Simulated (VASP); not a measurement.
# Cl (P6_3/mmc) in VASP: a series of runs

Cl is run at these levels: PBE; tasks: electric field gradients.

Everything below comes from runs of VASP 6.6.1. Logs are shortened: lines on timing, memory, paths and dates and some standing lists are left out, and cuts for length are marked.

## (1) The cell of the first run

Symmetry: P6_3/mmc, No. 194, hexagonal system. Conventional cell: a = 3.644 Å, b = 3.644 Å, c = 3.898 Å, α = 90.00°, β = 90.00°, γ = 120.00°. Cl (site symmetry -6m2) has 14 Cl at 2.87 to 3.90 Å within 3.9 Å.

## (2) Electric field gradients, PBE (22.41 Å³/atom)

INCAR

```
SYSTEM = Cl
ALGO = Normal
EDIFF = 1E-8
ENCUT = 520
GGA = PE
ISIF = 2
ISMEAR = -1
LASPH = .True.
LCHARG = .False.
LEFG = .True.
LREAL = .False.
LWAVE = .False.
NBANDS = 14
NELM = 60
PREC = Accurate
SIGMA = 0.03
```

KPOINTS

```
k-points
0
Gamma
  19 19 10
  0 0 0
```

POSCAR

```
Cl
1.0
    3.6435282896      0.0000000000      0.0000000000
   -1.8217641448      3.1553880582      0.0000000000
    0.0000000000      0.0000000000      3.8978800704
Cl
2
Direct
    0.3333333333      0.6666666667      0.2500000000
    0.6666666667      0.3333333333      0.7500000000
```

Potentials or basis: VASP PAW PBE potentials, release 64 (Cl).

Launch:

```console
$ cat potpaw_PBE.64/Cl/POTCAR > POTCAR
$ mpirun -np 1 vasp_std > vasp.out
```

OUTCAR:

```text
SYSTEM = Cl
   EDIFF = 1E-8
   ENCUT = 520
   GGA = PE
   ISIF = 2
   ISMEAR = -1
   LASPH = .True.
   LREAL = .False.
   NELM = 60
   PREC = Accurate

 ion  position               nearest neighbor table
   1  0.333  0.667  0.250-
   2  0.667  0.333  0.750-

  LATTYP: Found a hexagonal cell.
 ALAT       =     3.6435282896
 C/A-ratio  =     1.0698091961

  Lattice vectors:

 A1 = (   3.6435282896,   0.0000000000,   0.0000000000)
 A2 = (  -1.8217641448,   3.1553880582,   0.0000000000)
 A3 = (   0.0000000000,   0.0000000000,   3.8978800704)

Analysis of symmetry for initial positions (statically):
=====================================================================
 Subroutine PRICEL returns:
 Original cell was already a primitive cell.

 Routine SETGRP: Setting up the symmetry group for a
 hexagonal supercell.

 Subroutine GETGRP returns: Found 24 space group operations
 (whereof 12 operations were pure point group operations)
 out of a pool of 24 trial point group operations.

The static configuration has the point symmetry D_3d.
 The point group associated with its full space group is D_6h.

Analysis of symmetry for dynamics (positions and initial velocities):
=====================================================================
 Subroutine PRICEL returns:
 Original cell was already a primitive cell.

 Routine SETGRP: Setting up the symmetry group for a
 hexagonal supercell.

 Subroutine GETGRP returns: Found 24 space group operations
 (whereof 12 operations were pure point group operations)
 out of a pool of 24 trial point group operations.

The dynamic configuration has the point symmetry D_3d.
 The point group associated with its full space group is D_6h.

 Subroutine INISYM returns: Found 24 space group operations
 (whereof 12 operations are pure point group operations),
 and found     1 'primitive' translations

----------------------------------------------------------------------------------------

                                     Primitive cell

  volume of cell :      44.8129

  direct lattice vectors                    reciprocal lattice vectors
     3.643528290  0.000000000  0.000000000     0.274459239  0.158459115  0.000000000
    -1.821764145  3.155388058  0.000000000     0.000000000  0.316918231  0.000000000
     0.000000000  0.000000000  3.897880070     0.000000000  0.000000000  0.256549710

  length of vectors
     3.643528290  3.643528290  3.897880070     0.316918231  0.316918231  0.256549710

  position of ions in fractional coordinates (direct lattice)
     0.333333333  0.666666667  0.250000000
     0.666666667  0.333333333  0.750000000

  ion indices of the primitive-cell ions
   primitive index   ion index
                 1           1
                 2           2

----------------------------------------------------------------------------------------

 KPOINTS: k-points

Automatic generation of k-mesh.
 Grid dimensions read from file:
 generate k-points for:   19   19   10

 Generating k-lattice:

  Cartesian coordinates                     Fractional coordinates (reciprocal lattice)
     0.014445223  0.008339953  0.000000000     0.052631579  0.000000000  0.000000000
     0.000000000  0.016679907  0.000000000     0.000000000  0.052631579  0.000000000
     0.000000000  0.000000000  0.025654971     0.000000000  0.000000000  0.100000000

  Length of vectors
     0.016679907  0.016679907  0.025654971

  Shift w.r.t. Gamma in fractional coordinates (k-lattice)
     0.000000000  0.000000000  0.000000000

 Subroutine IBZKPT returns following result:
 ===========================================

 Found    240 irreducible k-points:

 Following reciprocal coordinates:
            Coordinates               Weight
  0.000000  0.000000  0.000000      1.000000
  0.052632 -0.000000  0.000000      6.000000
  0.105263 -0.000000  0.000000      6.000000
  0.157895  0.000000  0.000000      6.000000
  0.210526 -0.000000  0.000000      6.000000
  0.263158  0.000000  0.000000      6.000000
[... 16 lines left out ...]
  0.263158  0.105263  0.000000     12.000000
  0.315789  0.105263  0.000000     12.000000
 [... further k-points ...]
   k-points           NKPTS =    240   k-points in BZ     NKDIM =    240   number of bands    NBANDS=     14
   number of dos      NEDOS =    301   number of ions     NIONS =      2
   total plane-waves  NPLWV =  23520
   dimension x,y,z NGX =    28 NGY =   28 NGZ =   30
   dimension x,y,z NGXF=    56 NGYF=   56 NGZF=   60
   ions per type =               2
   NGX,Y,Z   is equivalent  to a cutoff of  12.78, 12.78, 12.80 a.u.
   NGXF,Y,Z  is equivalent  to a cutoff of  25.55, 25.55, 25.59 a.u.
 SYSTEM =  Cl
   PREC   = accura    normal or accurate (medium, high low for compatibility)
   ISTART =      0    job   : 0-new  1-cont  2-samecut
   ICHARG =      2    charge: 1-file 2-atom 10-const
   ISPIN  =      1    spin polarized calculation?
   LNONCOLLINEAR =      F non collinear calculations
   LSORBIT =      F    spin-orbit coupling
   LASPH  =      T    aspherical Exc in radial PAW
   ENCUT  =  520.0 eV  38.22 Ry    6.18 a.u.   6.77  6.77  7.25*2*pi/ulx,y,z
   NELM   =     60;   NELMIN=  2; NELMDL= -5     # of ELM steps
   EDIFF  = 0.1E-07   stopping-criterion for ELM
   LREAL  =      F    real-space projection
   EDIFFG = 0.1E-06   stopping-criterion for IOM
   NSW    =      0    number of steps for IOM
   IBRION =     -1    ionic relax: 0-MD 1-quasi-New 2-CG
   NFREE  =      0    steps in history (QN), initial steepest desc. (CG)
   ISIF   =      2    stress and relaxation
   ISYM   =      2    0-nonsym 1-usesym 2-fastsym
   POTIM  = 0.5000    time-step for ionic-motion
   TEBEG  =    0.0;   TEEND  =   0.0 temperature during run
   PSTRESS=    0.0 pullay stress
   NELECT =      14.0000    total number of electrons
   NUPDOWN=      -1.0000    fix difference up-down
   EMIN   =  10.00;   EMAX   =-10.00  energy-range for DOS
   EFERMI =   0.00;   METHOD = LEGACY
   ISMEAR =    -1;   SIGMA  =   0.03  broadening in eV -4-tet -1-fermi 0-gaus
   EFERMI_NEDOS =   21; number of points for ismear=-14 and -15
   IALGO  =     38    algorithm
   IMIX   =      4    mixing-type and parameters
     AMIX     =   0.40;   BMIX     =  1.00
     AMIX_MAG =   1.60;   BMIX_MAG =  1.00
  volume/ion in A,a.u.               =      22.41       151.21
  Fermi-wavevector in a.u.,A,eV,Ry     =   1.110835  2.099175 16.788981  1.233955
  Thomas-Fermi vector in A             =   2.247392
   LORBIT       =      0    0 simple, 1 ext, 2 COOP (PROOUT), +10 PAW based schemes
   GGA     = PE    functional components
   LHFCALC =     F    Hartree Fock is set to
   AEXX    =    0.0000 exact exchange contribution
   IVDW    =     0    specifies the selected vdW correction
   LEPSILON=     F    determine dielectric tensor
   LRPA    =     F    only Hartree local field effects (RPA)
 non-spin polarized calculation
  energy-cutoff  :      520.00
  volume of cell :       44.81
 maximum number of plane-waves:      1224
 NGX is ok and might be reduce to    28

 number of electron      13.9999998 magnetization

 Free energy of the ion-electron system (eV)
  ---------------------------------------------------
  ext. energy  EPLUGINS =         0.00000000
  ---------------------------------------------------
  free energy    TOTEN  =        -2.19169379 eV

  energy without entropy =       -2.18250664  energy(sigma->0) =       -2.18710021

 E-fermi :   1.6461     XC(G=0):  -9.1611

 val. band max:        1.6457090278   @ k =   0.3684   0.2632   0.0000
 cond. band min:       1.6486376719   @ k =   0.3684   0.2105   0.2000
 fundamental gap:      0.0029286441
 Fermi energy:         1.6460623335

 k-point     1 :       0.0000    0.0000    0.0000
  band No.  band energies     occupation
      1     -14.1028      2.00000
      2     -11.0868      2.00000
      3      -2.3316      2.00000
      4      -0.5307      2.00000
      5      -0.5307      2.00000
      6       1.4051      1.99935
      7       1.4051      1.99935
      8       2.4556      0.00000
      9       9.1610      0.00000
     10      10.0967      0.00000
     11      13.6561      0.00000
     12      13.6561      0.00000
     13      15.1424      0.00000
     14      15.1424      0.00000
[... 375 lines left out ...]
 k-point    24 :       0.3158    0.1053    0.0000
  band No.  band energies     occupation
      1     -13.2296      2.00000
      2     -11.7853      2.00000
      3      -1.9201      2.00000
      4      -1.2539      2.00000
      5      -1.1565      2.00000
      6       0.3619      2.00000
      7       0.9092      2.00000
      8       1.8070      0.00930
      9       9.7847      0.00000
     10      12.4611      0.00000
     11      12.6440      0.00000
     12      13.5126      0.00000
     13      14.8247      0.00000
     14      16.7961      0.00000

 [... further k-points ...]
[... 5 lines left out ...]
  --------------------------------------------------------------------------------------
  -------------------------------------------------------------------------------------
  Total        0.1312888      0.1312888      0.2322193      0.0000000     -0.0000000      0.0000000
  in kB        4.6939108      4.6939108      8.3024357      0.0000000     -0.0000000      0.0000000
  external PRESSURE =       5.8967525 kB  Pullay stress =       0.0000000 kB

 VOLUME and BASIS-vectors are now :
 -----------------------------------------------------------------------------
  energy-cutoff  :      520.00
  volume of cell :       44.81
      direct lattice vectors                 reciprocal lattice vectors
     3.643528290  0.000000000  0.000000000     0.274459239  0.158459115  0.000000000
    -1.821764145  3.155388058  0.000000000     0.000000000  0.316918231  0.000000000
     0.000000000  0.000000000  3.897880070     0.000000000  0.000000000  0.256549710

 POSITION                                       TOTAL-FORCE (eV/Angst)
 -----------------------------------------------------------------------------------
     -0.00000      2.10359      0.97447         0.000000     -0.000000      0.000000
      1.82176      1.05180      2.92341        -0.000000      0.000000      0.000000
 -----------------------------------------------------------------------------------
    total drift:                                0.000000     -0.000000      0.000000

  FREE ENERGIE OF THE ION-ELECTRON SYSTEM (eV)
  ---------------------------------------------------
  free  energy   TOTEN  =        -2.1916937884 eV

  energy  without entropy=       -2.1825066388  energy(sigma->0) =       -2.18710021

 Electric field gradients (V/A^2)
---------------------------------------------------------------------
 ion       V_xx      V_yy      V_zz      V_xy      V_xz      V_yz
---------------------------------------------------------------------
   1     -69.995   -69.995   139.990    -0.000    -0.000     0.000
   2     -69.995   -69.995   139.990    -0.000     0.000    -0.000
---------------------------------------------------------------------

 Electric field gradients after diagonalization (V/A^2)
 (convention: |V_zz| > |V_xx| > |V_yy|)
----------------------------------------------------------------------
 ion       V_xx      V_yy      V_zz     asymmetry (V_yy - V_xx)/ V_zz
----------------------------------------------------------------------
   1     -69.995   -69.995   139.990       0.000
   2     -69.995   -69.995   139.990       0.000
----------------------------------------------------------------------

           NMR quadrupolar parameters

 Cq : quadrupolar parameter    Cq=e*Q*V_zz/h
 eta: asymmetry parameters     (V_yy - V_xx)/ V_zz
 Q  : nuclear electric quadrupole moment in mb (millibarn)
----------------------------------------------------------------------
 ion       Cq(MHz)       eta       Q (mb)
----------------------------------------------------------------------
   1       0.338       0.000       1.000
   2       0.338       0.000       1.000
----------------------------------------------------------------------
```

Run time: 94 s. Hardware: 1 thread of Intel Xeon Platinum 8488C (Sapphire Rapids), shared host; peak memory 0.22 GiB.

What came out:

* Free energy: -2.1917 eV
* Pressure: 0.6 GPa
* Band gap on the k mesh: zero (bands 7 and 8 overlap by 1.96 eV)
* Largest electric field gradient by atom: Cl +140.0 V/Å²

Levels at points of the mesh, in eV from the Fermi level:
```tsv
k point	band 3	band 4	band 5	band 6	band 7	band 8	band 9	band 10	band 11	band 12
(0.00, 0.00, 0.00)	-3.98	-2.18	-2.18	-0.24	-0.24	0.81	7.51	8.45	12.01	12.01
(0.00, 0.00, 0.50)	-1.99	-1.99	-1.20	-1.20	-1.20	-1.20	10.42	10.42	10.91	10.91
```

Electric field gradients, principal values (V/Å²):
| atom | least | middle | greatest (by size) |
| --- | --- | --- | --- |
| 1 Cl | -69.995 | -69.995 | 139.990 |
| 2 Cl | -69.995 | -69.995 | 139.990 |

Caveat: without QUAD_EFG the Cq values of the log hold for a quadrupole moment of 1 mb, not for the nuclei.

## (3) Electric field gradients, PBE

This run uses another cell than the first one, of 22.86 Å³/atom.

INCAR

```
PREC     = Accurate       # precision mode
ENCUT    = 520            # plane-wave cutoff, eV
EDIFF    = 1E-8           # SCF threshold, eV
ISMEAR   = -1             # smearing method
SIGMA    = 0.03           # smearing width, eV
LREAL    = False          # projectors in reciprocal space
LASPH    = True           # aspherical terms in the spheres
NELM     = 60             # most SCF steps
ALGO     = Normal         # electronic algorithm
ISIF     = 2              # what is computed and relaxed
LWAVE    = False          # write WAVECAR
LCHARG   = False          # write CHGCAR
GGA      = PE             # functional
LEFG     = True         
NBANDS   = 14             # bands
```

KPOINTS

```
regular mesh
0
Gamma
  19 19 10
```

POSCAR

```
Cl
1.0
    3.6681474708      0.0000000000      0.0000000000
   -1.8340737354      3.1767088945      0.0000000000
    0.0000000000      0.0000000000      3.9242178968
Cl
2
Direct
    0.3333333333      0.6666666667      0.2500000000
    0.6666666667      0.3333333333      0.7500000000
```

Potentials or basis: VASP PAW PBE potentials, release 64 (Cl).

Launch:

```console
$ cat potpaw_PBE.64/Cl/POTCAR > POTCAR
$ mpirun -np 1 vasp_std > vasp.out
```

OUTCAR:

```text
PREC = Accurate
   ENCUT = 520
   EDIFF = 1E-8
   ISMEAR = -1
   LREAL = False
   LASPH = True
   NELM = 60
   ISIF = 2
   GGA = PE

 ion  position               nearest neighbor table
   1  0.333  0.667  0.250-
   2  0.667  0.333  0.750-

  LATTYP: Found a hexagonal cell.
 ALAT       =     3.6681474708
 C/A-ratio  =     1.0698091961

  Lattice vectors:

 A1 = (   3.6681474708,   0.0000000000,   0.0000000000)
 A2 = (  -1.8340737354,   3.1767088945,   0.0000000000)
 A3 = (   0.0000000000,   0.0000000000,   3.9242178968)

Analysis of symmetry for initial positions (statically):
=====================================================================
 Subroutine PRICEL returns:
 Original cell was already a primitive cell.

 Routine SETGRP: Setting up the symmetry group for a
 hexagonal supercell.

 Subroutine GETGRP returns: Found 24 space group operations
 (whereof 12 operations were pure point group operations)
 out of a pool of 24 trial point group operations.

The static configuration has the point symmetry D_3d.
 The point group associated with its full space group is D_6h.

Analysis of symmetry for dynamics (positions and initial velocities):
=====================================================================
 Subroutine PRICEL returns:
 Original cell was already a primitive cell.

 Routine SETGRP: Setting up the symmetry group for a
 hexagonal supercell.

 Subroutine GETGRP returns: Found 24 space group operations
 (whereof 12 operations were pure point group operations)
 out of a pool of 24 trial point group operations.

The dynamic configuration has the point symmetry D_3d.
 The point group associated with its full space group is D_6h.
[... 166 lines left out ...]
     11      13.4445      0.00000
     12      13.4445      0.00000
     13      14.9278      0.00000
     14      14.9278      0.00000
[... 377 lines left out ...]
      1     -13.3583      2.00000
      2     -11.9785      2.00000
      3      -2.0404      2.00000
      4      -1.3967      2.00000
      5      -1.3030      2.00000
      6       0.1655      2.00000
      7       0.7033      2.00000
      8       1.5695      0.01115
      9       9.6360      0.00000
     10      12.2413      0.00000
     11      12.4592      0.00000
     12      13.1858      0.00000
     13      14.5922      0.00000
     14      16.5374      0.00000

 [... further k-points ...]
[... 5 lines left out ...]
  --------------------------------------------------------------------------------------
  -------------------------------------------------------------------------------------
  Total       -0.0252295     -0.0252295     -0.0337305      0.0000000      0.0000000      0.0000000
  in kB       -0.8839794     -0.8839794     -1.1818342      0.0000000      0.0000000      0.0000000
  external PRESSURE =      -0.9832643 kB  Pullay stress =       0.0000000 kB

 VOLUME and BASIS-vectors are now :
 -----------------------------------------------------------------------------
  energy-cutoff  :      520.00
  volume of cell :       45.73
      direct lattice vectors                 reciprocal lattice vectors
     3.668147471  0.000000000  0.000000000     0.272617175  0.157395599  0.000000000
    -1.834073735  3.176708894  0.000000000     0.000000000  0.314791198  0.000000000
     0.000000000  0.000000000  3.924217897     0.000000000  0.000000000  0.254827848

 POSITION                                       TOTAL-FORCE (eV/Angst)
 -----------------------------------------------------------------------------------
     -0.00000      2.11781      0.98105        -0.000000     -0.000000      0.000000
      1.83407      1.05890      2.94316         0.000000      0.000000      0.000000
 -----------------------------------------------------------------------------------
    total drift:                               -0.000000      0.000000     -0.000000

  FREE ENERGIE OF THE ION-ELECTRON SYSTEM (eV)
  ---------------------------------------------------
  free  energy   TOTEN  =        -2.1934292157 eV

  energy  without entropy=       -2.1838796282  energy(sigma->0) =       -2.18865442

 Electric field gradients (V/A^2)
---------------------------------------------------------------------
 ion       V_xx      V_yy      V_zz      V_xy      V_xz      V_yz
---------------------------------------------------------------------
   1     -69.580   -69.580   139.160    -0.000     0.000    -0.000
   2     -69.580   -69.580   139.160    -0.000    -0.000     0.000
---------------------------------------------------------------------

 Electric field gradients after diagonalization (V/A^2)
 (convention: |V_zz| > |V_xx| > |V_yy|)
----------------------------------------------------------------------
 ion       V_xx      V_yy      V_zz     asymmetry (V_yy - V_xx)/ V_zz
----------------------------------------------------------------------
   1     -69.581   -69.580   139.160       0.000
   2     -69.581   -69.580   139.160       0.000
----------------------------------------------------------------------

           NMR quadrupolar parameters

 Cq : quadrupolar parameter    Cq=e*Q*V_zz/h
 eta: asymmetry parameters     (V_yy - V_xx)/ V_zz
 Q  : nuclear electric quadrupole moment in mb (millibarn)
----------------------------------------------------------------------
 ion       Cq(MHz)       eta       Q (mb)
----------------------------------------------------------------------
   1       0.336       0.000       1.000
   2       0.336       0.000       1.000
----------------------------------------------------------------------
```

stdout:

```text
POSCAR found type information on POSCAR Cl
 POSCAR found :  1 types and       2 ions
 scaLAPACK will be used
 LDA part: xc-table for (Slater+PW92), standard interpolation
 POSCAR, INCAR and KPOINTS ok, starting setup
 FFT: planning ... GRIDC
 FFT: planning ... GRID_SOFT
 FFT: planning ... GRID
 WAVECAR not read
 entering main loop
ion   1

ion   2
```

Run time: 98 s. Hardware: 1 thread of Intel Xeon Platinum 8488C (Sapphire Rapids), shared host; peak memory 0.23 GiB.

Results:

```yaml
Free_energy: -2.1934 eV
Pressure: -0.1 GPa
Band_gap_on_the_k_mesh: zero (bands 7 and 8 overlap by 1.90 eV)
Largest_electric_field_gradient_by_atom: Cl +139.2 V/Å²
```

Electric field gradients, principal values (V/Å²):
| atom | least | middle | greatest (by size) |
| --- | --- | --- | --- |
| 1 Cl | -69.580 | -69.581 | 139.160 |
| 2 Cl | -69.580 | -69.581 | 139.160 |

Caveat: without QUAD_EFG the Cq values of the log hold for a quadrupole moment of 1 mb, not for the nuclei.

(Continued in part 2 of 2.)
